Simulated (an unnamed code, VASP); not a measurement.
## One calculation of WS2, two programs

```
CELL_PARAMETERS angstrom
3.08490 0.00000 0.00000
-1.54245 2.67160 0.00000
0.00000 0.00000 30.83257
ATOMIC_POSITIONS crystal
W 0.33333 0.66667 0.29190
S 0.66667 0.33333 0.34356
S 0.66667 0.33333 0.24024
```

Change from the starting cell: hydrostatic strain -3.0%.

Alike in both runs: task single point; functional HSE06; k mesh 6 × 6 × 1; no spin polarisation.

|  | VASP | unnamed code |
| --- | --- | --- |
| version | VASP 6.6.1 | unnamed code |
| potentials or method | VASP PAW PBE potentials, release 64 (W_sv, S) | plane waves, PAW |
| plane-wave cutoff (eV) | 520 | 420 |
| occupations | gaussian, width 0.01 eV | fixed |
| valence electrons in the cell | 26 | 26 |

The unnamed code gave:

* gap on the k mesh at the Fermi level (eV): 2.50
* rms of the force components (eV/Å): 0.098

**Question.** Which values does VASP return?

**Answer.** gap on the k mesh at the Fermi level (eV): 2.49; rms of the force components (eV/Å): 0.125.

Atom by atom the forces differ by 0.027 eV/Å (rms over components). The unnamed code's warnings: stress exchange threshold loose, stress scf threshold loose.

Spin-orbit coupling is off throughout.

Cost of the runs:

|  | VASP | unnamed code |
| --- | --- | --- |
| wall time | not given | 16 s |
| run on | 1 core | 2 threads |
| processor | AMD EPYC 7R43 (Zen 3) | AMD EPYC 7R13 (Zen 3) |
| GPUs | none | 1 NVIDIA H100 GPU |
| launch command | `mpirun -np 1 vasp_std > vasp.out` | not recorded |

Each time is that of a single run on a host shared with other jobs, which can slow it. A time includes anything else that the run computed. The unnamed code was a development build. These times show the scale of the cost.
